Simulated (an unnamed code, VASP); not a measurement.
## Two plane-wave programs on K

```
CELL_PARAMETERS angstrom
4.86543 -2.90156 0.00000
4.86543 2.90156 0.00000
-2.71758 0.00000 12.59707
ATOMIC_POSITIONS crystal
K 0.05040 0.05040 0.09960
K 0.94960 0.94960 0.90040
K 0.50500 0.50500 0.60000
K 0.49500 0.49500 0.40000
```

Alike in both runs: task single point; functional PBE; k mesh 4 × 4 × 2; occupations gaussian, width 0.1 eV; no spin polarisation.

|  | VASP | unnamed code |
| --- | --- | --- |
| version | VASP 6.6.1 | unnamed code |
| potentials or method | VASP PAW PBE potentials, release 64 (K_sv), cutoff 520 eV | scalar-relativistic, plane waves, PAW |
| valence electrons in the cell | 36 | 36 |

```tsv
	VASP	unnamed code	unnamed code less VASP
gap on the k mesh at the Fermi level (eV)	none	none	-
pressure (GPa)	1.0	1.0	-0.04
traceless stress, the component that is largest in VASP (GPa)	3.96	3.87	-0.089
rms of the force components (eV/Å)	1.482	1.447	-0.0355
```

Atom by atom the forces differ by 0.035 eV/Å (rms over components). A gap of «none» marks a metal or a gap that the smearing closes.
